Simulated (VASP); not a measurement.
# Ga (Cmce) in VASP: notebook

The runs below take Ga through single point, with PBEsol.

Everything below comes from runs of VASP 6.6.1. Logs are shortened: lines on timing, memory, paths and dates and some standing lists are left out, and cuts for length are marked.

**1. The cell of the first run**

The structure is orthorhombic, space group Cmce (No. 64). Conventional cell: a = 4.419 Å, b = 7.489 Å, c = 4.424 Å, α = 90.00°, β = 90.00°, γ = 90.00°. Within 3.2 Å of Ga (site symmetry m) lie 7 Ga at 2.39 to 2.74 Å.

**2. Single point, PBEsol (18.30 Å³/atom)**

INCAR reads:

```
PREC = Accurate
ENCUT = 520
EDIFF = 1E-6
ISMEAR = -1
SIGMA = 0.05
LREAL = False
LASPH = True
NELM = 100
ALGO = Normal
ISIF = 2
LWAVE = False
LCHARG = True
GGA = PS
LELF = True
LVHAR = True
NBANDS = 34
```

KPOINTS reads:

```
regular mesh
0
Gamma
  9 9 8
```

POSCAR reads:

```
Ga
1.0
    2.2093095303     -3.7443699420      0.0000000000
    2.2093095303      3.7443699420      0.0000000000
    0.0000000000      0.0000000000      4.4244965772
Ga
4
Direct
    0.1525000000      0.8475000000      0.0785000000
    0.6525000000      0.3475000000      0.4215000000
    0.8475000000      0.1525000000      0.9215000000
    0.3475000000      0.6525000000      0.5785000000
```

Potentials or basis: VASP PAW PBE potentials, release 64 (Ga_d).

Launch:

```console
$ cat potpaw_PBE.64/Ga_d/POTCAR > POTCAR
$ mpirun -np 1 vasp_std > vasp.out
```

OUTCAR:

```text
PREC = Accurate
   ENCUT = 520
   EDIFF = 1E-6
   ISMEAR = -1
   LREAL = False
   LASPH = True
   NELM = 100
   ISIF = 2
   GGA = PS

 ion  position               nearest neighbor table
   1  0.153  0.847  0.078-   3 2.39   4 2.65   4 2.65   2 2.68   2 2.68   3 2.74   3 2.74
   2  0.653  0.347  0.422-   4 2.39   3 2.65   3 2.65   1 2.68   1 2.68   4 2.74   4 2.74
   3  0.847  0.153  0.922-   1 2.39   2 2.65   2 2.65   4 2.68   4 2.68   1 2.74   1 2.74
   4  0.347  0.653  0.578-   2 2.39   1 2.65   1 2.65   3 2.68   3 2.68   2 2.74   2 2.74

  LATTYP: Found a base centered orthorhombic cell.
 ALAT       =     4.4186190606
 B/A-ratio  =     1.6948145521
 C/A-ratio  =     1.0013301705

  Lattice vectors:

 A1 = (   2.2093095303,  -3.7443699420,   0.0000000000)
 A2 = (   2.2093095303,   3.7443699420,   0.0000000000)
 A3 = (   0.0000000000,   0.0000000000,   4.4244965772)

Analysis of symmetry for initial positions (statically):
=====================================================================
 Subroutine PRICEL returns:
 Original cell was already a primitive cell.

 Routine SETGRP: Setting up the symmetry group for a
 base centered orthorhombic supercell.

 Subroutine GETGRP returns: Found  8 space group operations
 (whereof  4 operations were pure point group operations)
 out of a pool of  8 trial point group operations.

The static configuration has the point symmetry C_2h.
 The point group associated with its full space group is D_2h.

Analysis of symmetry for dynamics (positions and initial velocities):
=====================================================================
 Subroutine PRICEL returns:
 Original cell was already a primitive cell.

 Routine SETGRP: Setting up the symmetry group for a
 base centered orthorhombic supercell.

 Subroutine GETGRP returns: Found  8 space group operations
 (whereof  4 operations were pure point group operations)
 out of a pool of  8 trial point group operations.

The dynamic configuration has the point symmetry C_2h.
 The point group associated with its full space group is D_2h.

 Subroutine INISYM returns: Found  8 space group operations
 (whereof  4 operations are pure point group operations),
 and found     1 'primitive' translations

----------------------------------------------------------------------------------------

                                     Primitive cell

  volume of cell :      73.2030

  direct lattice vectors                    reciprocal lattice vectors
     2.209309530 -3.744369942  0.000000000     0.226315051 -0.133533814  0.000000000
     2.209309530  3.744369942  0.000000000     0.226315051  0.133533814  0.000000000
     0.000000000  0.000000000  4.424496577     0.000000000  0.000000000  0.226014414

  length of vectors
     4.347568845  4.347568845  4.424496577     0.262773252  0.262773252  0.226014414

  position of ions in fractional coordinates (direct lattice)
     0.152500000  0.847500000  0.078500000
     0.652500000  0.347500000  0.421500000
     0.847500000  0.152500000  0.921500000
     0.347500000  0.652500000  0.578500000

  ion indices of the primitive-cell ions
   primitive index   ion index
                 1           1
                 2           2
                 3           3
                 4           4

----------------------------------------------------------------------------------------

 KPOINTS: regular mesh

Automatic generation of k-mesh.
 Grid dimensions read from file:
 generate k-points for:    9    9    8

 Generating k-lattice:

  Cartesian coordinates                     Fractional coordinates (reciprocal lattice)
     0.025146117 -0.014837090  0.000000000     0.111111111 -0.000000000  0.000000000
     0.025146117  0.014837090  0.000000000    -0.000000000  0.111111111  0.000000000
     0.000000000  0.000000000  0.028251802     0.000000000  0.000000000  0.125000000

  Length of vectors
     0.029197028  0.029197028  0.028251802

  Shift w.r.t. Gamma in fractional coordinates (k-lattice)
     0.000000000  0.000000000  0.000000000

 Subroutine IBZKPT returns following result:
 ===========================================

 Found    125 irreducible k-points:

 Following reciprocal coordinates:
            Coordinates               Weight
  0.000000  0.000000  0.000000      1.000000
  0.111111  0.000000  0.000000      4.000000
  0.222222  0.000000  0.000000      4.000000
  0.333333  0.000000  0.000000      4.000000
  0.444444  0.000000  0.000000      4.000000
  0.111111  0.111111  0.000000      2.000000
[... 16 lines left out ...]
 -0.333333  0.333333  0.000000      2.000000
  0.444444  0.444444  0.000000      2.000000
 [... further k-points ...]
   k-points           NKPTS =    125   k-points in BZ     NKDIM =    125   number of bands    NBANDS=     34
   number of dos      NEDOS =    301   number of ions     NIONS =      4
   total plane-waves  NPLWV =  36864
   dimension x,y,z NGX =    32 NGY =   32 NGZ =   36
   dimension x,y,z NGXF=    64 NGYF=   64 NGZF=   72
   ions per type =               4
   NGX,Y,Z   is equivalent  to a cutoff of  12.24, 12.24, 13.53 a.u.
   NGXF,Y,Z  is equivalent  to a cutoff of  24.47, 24.47, 27.05 a.u.
 SYSTEM =  unknown system
   PREC   = accura    normal or accurate (medium, high low for compatibility)
   ISTART =      0    job   : 0-new  1-cont  2-samecut
   ICHARG =      2    charge: 1-file 2-atom 10-const
   ISPIN  =      1    spin polarized calculation?
   LNONCOLLINEAR =      F non collinear calculations
   LSORBIT =      F    spin-orbit coupling
   LASPH  =      T    aspherical Exc in radial PAW
   ENCUT  =  520.0 eV  38.22 Ry    6.18 a.u.   8.08  8.08  8.23*2*pi/ulx,y,z
   NELM   =    100;   NELMIN=  2; NELMDL= -5     # of ELM steps
   EDIFF  = 0.1E-05   stopping-criterion for ELM
   LREAL  =      F    real-space projection
   EDIFFG = 0.1E-04   stopping-criterion for IOM
   NSW    =      0    number of steps for IOM
   IBRION =     -1    ionic relax: 0-MD 1-quasi-New 2-CG
   NFREE  =      0    steps in history (QN), initial steepest desc. (CG)
   ISIF   =      2    stress and relaxation
   ISYM   =      2    0-nonsym 1-usesym 2-fastsym
   POTIM  = 0.5000    time-step for ionic-motion
   TEBEG  =    0.0;   TEEND  =   0.0 temperature during run
   PSTRESS=    0.0 pullay stress
   NELECT =      52.0000    total number of electrons
   NUPDOWN=      -1.0000    fix difference up-down
   EMIN   =  10.00;   EMAX   =-10.00  energy-range for DOS
   EFERMI =   0.00;   METHOD = LEGACY
   ISMEAR =    -1;   SIGMA  =   0.05  broadening in eV -4-tet -1-fermi 0-gaus
   EFERMI_NEDOS =   21; number of points for ismear=-14 and -15
   IALGO  =     38    algorithm
   IMIX   =      4    mixing-type and parameters
     AMIX     =   0.40;   BMIX     =  1.00
     AMIX_MAG =   1.60;   BMIX_MAG =  1.00
  volume/ion in A,a.u.               =      18.30       123.50
  Fermi-wavevector in a.u.,A,eV,Ry     =   1.460717  2.760356 29.030690  2.133695
  Thomas-Fermi vector in A             =   2.577134
   LORBIT       =      0    0 simple, 1 ext, 2 COOP (PROOUT), +10 PAW based schemes
   GGA     = PS    functional components
   LHFCALC =     F    Hartree Fock is set to
   AEXX    =    0.0000 exact exchange contribution
   IVDW    =     0    specifies the selected vdW correction
   LEPSILON=     F    determine dielectric tensor
   LRPA    =     F    only Hartree local field effects (RPA)
 non-spin polarized calculation
  energy-cutoff  :      520.00
  volume of cell :       73.20
 maximum number of plane-waves:      2000
   NGX = 17   NGY = 17   NGZ = 17

 number of electron      52.0000028 magnetization

 Free energy of the ion-electron system (eV)
  ---------------------------------------------------
  ext. energy  EPLUGINS =         0.00000000
  ---------------------------------------------------
  free energy    TOTEN  =       -13.35014896 eV

  energy without entropy =      -13.34287769  energy(sigma->0) =      -13.34651332

 E-fermi :   5.4884     XC(G=0): -11.1489

 val. band max:        5.4876582718   @ k =  -0.4444   0.3333   0.1250
 cond. band min:       5.5023905389   @ k =  -0.3333   0.3333   0.3750
 fundamental gap:      0.0147322671
 Fermi energy:         5.4884294377

 k-point     1 :       0.0000    0.0000    0.0000
  band No.  band energies     occupation
      1      -9.7184      2.00000
      2      -9.7082      2.00000
      3      -9.7061      2.00000
      4      -9.6753      2.00000
      5      -9.6134      2.00000
      6      -9.5806      2.00000
[... 26 lines left out ...]
     33      12.6168      0.00000
     34      13.0934      0.00000

 k-point     2 :       0.1111    0.0000    0.0000
  band No.  band energies     occupation
      1      -9.7172      2.00000
      2      -9.7123      2.00000
      3      -9.7011      2.00000
      4      -9.6818      2.00000
      5      -9.6027      2.00000
      6      -9.5783      2.00000
[... 26 lines left out ...]
     33      12.4719      0.00000
     34      13.4111      0.00000

 k-point     3 :       0.2222    0.0000    0.0000
  band No.  band energies     occupation
      1      -9.7216      2.00000
      2      -9.7034      2.00000
      3      -9.7022      2.00000
      4      -9.6881      2.00000
      5      -9.5961      2.00000
      6      -9.5610      2.00000
[... 26 lines left out ...]
     33      11.8201      0.00000
     34      12.9259      0.00000
[... 704 lines left out ...]
 k-point    23 :      -0.3333    0.3333    0.0000
  band No.  band energies     occupation
      1      -9.7933      2.00000
      2      -9.7347      2.00000
      3      -9.6761      2.00000
      4      -9.6587      2.00000
      5      -9.6287      2.00000
      6      -9.6265      2.00000
[... 26 lines left out ...]
     33      11.5059      0.00000
     34      13.2499      0.00000

 k-point    24 :       0.4444    0.4444    0.0000
  band No.  band energies     occupation
      1      -9.8201      2.00000
      2      -9.7137      2.00000
      3      -9.7133      2.00000
      4      -9.6661      2.00000
      5      -9.6518      2.00000
      6      -9.5629      2.00000
[... 26 lines left out ...]
     33      12.4270      0.00000
     34      13.6823      0.00000

 [... further k-points ...]

------------------------ aborting loop because EDIFF is reached ----------------------------------------

  FORCE on cell =-STRESS in cart. coord.  units (eV):
  Direction    XX          YY          ZZ          XY          YZ          ZX
  --------------------------------------------------------------------------------------
  -------------------------------------------------------------------------------------
  Total        0.7363389      2.2868076      0.8337062      0.0000000      0.0000000      0.0000000
  in kB       16.1160700     50.0508014     18.2471238      0.0000000      0.0000000      0.0000000
  external PRESSURE =      28.1379984 kB  Pullay stress =       0.0000000 kB

 VOLUME and BASIS-vectors are now :
 -----------------------------------------------------------------------------
  energy-cutoff  :      520.00
  volume of cell :       73.20
      direct lattice vectors                 reciprocal lattice vectors
     2.209309530 -3.744369942  0.000000000     0.226315051 -0.133533814  0.000000000
     2.209309530  3.744369942  0.000000000     0.226315051  0.133533814  0.000000000
     0.000000000  0.000000000  4.424496577     0.000000000  0.000000000  0.226014414

 POSITION                                       TOTAL-FORCE (eV/Angst)
 -----------------------------------------------------------------------------------
      2.20931      2.60234      0.34732         0.000000     -0.459184      0.139242
      2.20931     -1.14203      1.86493         0.000000     -0.459184     -0.139242
      2.20931     -2.60234      4.07717         0.000000      0.459184     -0.139242
      2.20931      1.14203      2.55957         0.000000      0.459184      0.139242
 -----------------------------------------------------------------------------------
    total drift:                               -0.000000     -0.000000     -0.000000

  FREE ENERGIE OF THE ION-ELECTRON SYSTEM (eV)
  ---------------------------------------------------
  free  energy   TOTEN  =       -13.3501489583 eV

  energy  without entropy=      -13.3428776861  energy(sigma->0) =      -13.34651332
```

Wall time 11 min (1 thread of Intel Xeon 8259CL, shared host); peak memory 0.3 GiB.

What came out:

- Free energy: -13.3501 eV
- Pressure: 2.8 GPa
- Largest force: 0.480 eV/Å
- Band gap on the k mesh: zero (bands 26 and 27 overlap by 1.30 eV)

Forces on the atoms (eV/Å):
```
Ga   0.000 -0.459  0.139
Ga   0.000 -0.459 -0.139
Ga   0.000  0.459 -0.139
Ga   0.000  0.459  0.139
```

Stress tensor (GPa, compression positive):
```
1.61 0.00 0.00
0.00 5.01 0.00
0.00 0.00 1.82
```

Caveat: the PAW data sets were made with another functional, which shifts forces and pressure a little.

**3. Single point, PBEsol (18.69 Å³/atom)**

This run uses another cell than the first one, of 18.69 Å³/atom.

INCAR reads:

```
SYSTEM = Ga
ALGO     = Normal         ! electronic algorithm
EDIFF    = 1E-6           ! SCF threshold, eV
ENCUT    = 520            ! plane-wave cutoff, eV
GGA      = PS             ! functional
ISIF     = 2              ! what is computed and relaxed
ISMEAR   = -1             ! smearing method
LASPH    = .TRUE.         ! aspherical terms in the spheres
LCHARG   = .FALSE.        ! write CHGCAR
LREAL    = .FALSE.        ! projectors in reciprocal space
LWAVE    = .FALSE.        ! write WAVECAR
NBANDS   = 34             ! bands
NELM     = 60             ! most SCF steps
PREC     = Accurate       ! precision mode
SIGMA    = 0.05           ! smearing width, eV
```

KPOINTS reads:

```
k-points
0
G
  9 9 8
  0 0 0
```

POSCAR reads:

```
Ga
1.0
    2.2248685607     -3.7707396132      0.0000000000
    2.2248685607      3.7707396132      0.0000000000
    0.0000000000      0.0000000000      4.4556560304
Ga
4
Direct
    0.1525000000      0.8475000000      0.0785000000
    0.6525000000      0.3475000000      0.4215000000
    0.8475000000      0.1525000000      0.9215000000
    0.3475000000      0.6525000000      0.5785000000
```

Potentials or basis: VASP PAW PBE potentials, release 64 (Ga_d).

Launch:

```console
$ cat potpaw_PBE.64/Ga_d/POTCAR > POTCAR
$ mpirun -np 1 vasp_std > vasp.out
```

Run time: 14 min. Hardware: 1 thread of Intel Xeon 8259CL, shared host; peak memory 0.33 GiB.

The run converged. Its results:

```yaml
Free_energy: -13.3704 eV
Pressure: 1.3 GPa
Largest_force: 0.462 eV/Å
Band_gap_on_the_k_mesh: zero (bands 26 and 27 overlap by 1.28 eV)
```

Forces in eV/Å, atoms in the order of the input:
```
Ga   0.000 -0.443  0.131
Ga   0.000 -0.443 -0.131
Ga   0.000  0.443 -0.131
Ga   0.000  0.443  0.131
```

Stress tensor (GPa, compression positive):
```
0.30 0.00 0.00
0.00 3.23 0.00
0.00 0.00 0.43
```

Levels at points of the mesh, in eV from the Fermi level:
```tsv
k point	band 22	band 23	band 24	band 25	band 26	band 27	band 28	band 29	band 30	band 31
(0.00, 0.00, 0.00)	-4.32	-3.76	-1.66	-1.57	-0.93	0.91	0.93	1.05	5.34	5.61
(0.00, 0.00, 0.50)	-9.44	-0.09	-0.09	0.10	0.10	0.11	0.11	2.23	2.23	3.78
```

Caveat: the PAW data sets were made with another functional, which shifts forces and pressure a little.

**4. Single point, PBEsol (19.08 Å³/atom)**

This run uses another cell than the first one, of 19.08 Å³/atom.

INCAR reads:

```
PREC = Accurate
ENCUT = 520
EDIFF = 1E-7
ISMEAR = -1
SIGMA = 0.05
LREAL = False
LASPH = True
NELM = 100
ALGO = Normal
ISIF = 2
LWAVE = False
LCHARG = True
GGA = PS
LELF = True
LVHAR = True
NBANDS = 34
```

KPOINTS reads:

```
Automatic mesh
0
Gamma
  9 9 8
```

POSCAR reads:

```
Ga
1.0
    2.2402129667     -3.7967455357      0.0000000000
    2.2402129667      3.7967455357      0.0000000000
    0.0000000000      0.0000000000      4.4863856638
Ga
4
Direct
    0.1525000000      0.8475000000      0.0785000000
    0.6525000000      0.3475000000      0.4215000000
    0.8475000000      0.1525000000      0.9215000000
    0.3475000000      0.6525000000      0.5785000000
```

Launch:

```console
$ cat potpaw_PBE.64/Ga_d/POTCAR > POTCAR
$ mpirun -np 1 vasp_std > vasp.out
```

Wall time 14 min (1 thread of Intel Xeon 8259CL, shared host); peak memory 0.33 GiB.

It converged, with:

* Free energy: -13.3771 eV
* Pressure: 0.0 GPa
* Largest force: 0.447 eV/Å
* Band gap on the k mesh: zero (bands 26 and 27 overlap by 1.28 eV)

Forces in eV/Å, atoms in the order of the input:
```
Ga   0.000 -0.430  0.123
Ga   0.000 -0.430 -0.123
Ga   0.000  0.430 -0.123
Ga   0.000  0.430  0.123
```

Stress tensor (GPa, compression positive):
```
-0.83  0.00  0.00
 0.00  1.69  0.00
 0.00  0.00 -0.81
```

Levels at points of the mesh, in eV from the Fermi level:
| k point | band 24 | band 25 | band 26 | band 27 | band 28 | band 29 |
| --- | --- | --- | --- | --- | --- | --- |
| (0.00, 0.00, 0.00) | -1.62 | -1.61 | -0.90 | 0.91 | 0.94 | 1.00 |
| (0.00, 0.00, 0.50) | -0.11 | 0.04 | 0.04 | 0.12 | 0.12 | 2.19 |

Caveat: the PAW data sets were made with another functional, which shifts forces and pressure a little.

**5. The runs side by side**

| cell | gap on the mesh (eV) | pressure (GPa) | largest force (eV/Å) |
| --- | --- | --- | --- |
| a = 4.348, b = 4.348, c = 4.424 Å, angles 90.0, 90.0, 118.9°, 4 atoms | none | 2.8 | 0.48 |
| a = 4.378, b = 4.378, c = 4.456 Å, angles 90.0, 90.0, 118.9°, 4 atoms | none | 1.3 | 0.46 |
| a = 4.408, b = 4.408, c = 4.486 Å, angles 90.0, 90.0, 118.9°, 4 atoms | none | 0.0 | 0.45 |

Alike in all rows: task single point; level PBEsol; potentials or basis VASP PAW PBE potentials, release 64 (Ga_d); no spin polarisation; k mesh 9 × 9 × 8; cutoff (eV) 520; smearing fermi-dirac 0.05 eV.

Caveats: the PAW data sets were made with another functional, which shifts forces and pressure a little.

Total energies depend on the potentials used, so only differences within one code and one set of settings carry meaning.
